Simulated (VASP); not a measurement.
Set up this calculation in VASP 6.6.1, as the native input.

| Property | Result |
| --- | --- |
| Task | single point |
| Functional | PBE |
| Potentials or basis | VASP PAW PBE potentials, release 64 (Te, As) |
| Cutoff | 500 eV |
| k mesh | 4 × 4 × 4 |
| Occupations | gaussian, width 0.01 eV |
| Spin | no spin polarisation |
| Dipole correction | no |
| Further INCAR settings | ALGO = Normal; EDIFF = 1e-06; NBANDS = 25 |

The structure of TeAs2 lies in POSCAR:

```
TeAs2
1.0
   -3.5858475148      3.5858475148      2.9648188872
    3.5858475148     -3.5858475148      2.9648188872
    3.5858475148      3.5858475148     -2.9648188872
Te As
2 4
Direct
    0.7500000000      0.2500000000      0.5000000000
    0.0000000000      0.0000000000      0.0000000000
    0.3750000000      0.6250000000      0.2500000000
    0.3750000000      0.1250000000      0.7500000000
    0.3750000000      0.6250000000      0.7500000000
    0.8750000000      0.6250000000      0.2500000000
```

One way to write it, as run:

INCAR

```
SYSTEM = TeAs2
ALGO = Normal ; EDIFF = 1E-6
ENCUT = 500 ; GGA = PE
GGA_COMPAT = .False. ; ISIF = 2
ISMEAR = 0 ; LASPH = .True.
LCHARG = .True. ; LELF = .True.
LREAL = .False. ; LVHAR = .True.
LWAVE = .False. ; NBANDS = 25
NELM = 120 ; PREC = Accurate
SIGMA = 0.01
```

KPOINTS

```
k-points
0
Gamma
  4 4 4
  0 0 0
```

Potentials or basis: VASP PAW PBE potentials, release 64 (Te, As).

Run with:

```sh
$ cat potpaw_PBE.64/Te/POTCAR potpaw_PBE.64/As/POTCAR > POTCAR
$ mpirun -np 1 vasp_std > vasp.out
```

Results of the run:

| Property | Result |
| --- | --- |
| Pressure | -2.8 GPa |
| Band gap on the k mesh | zero (bands 16 and 17 overlap by 0.41 eV) |

Caveat: spin-orbit coupling is left out, which moves the levels of the heavy elements.

Wall time 80 s on 1 thread of Intel Xeon 8481C (shared host), peak memory 0.32 GiB.
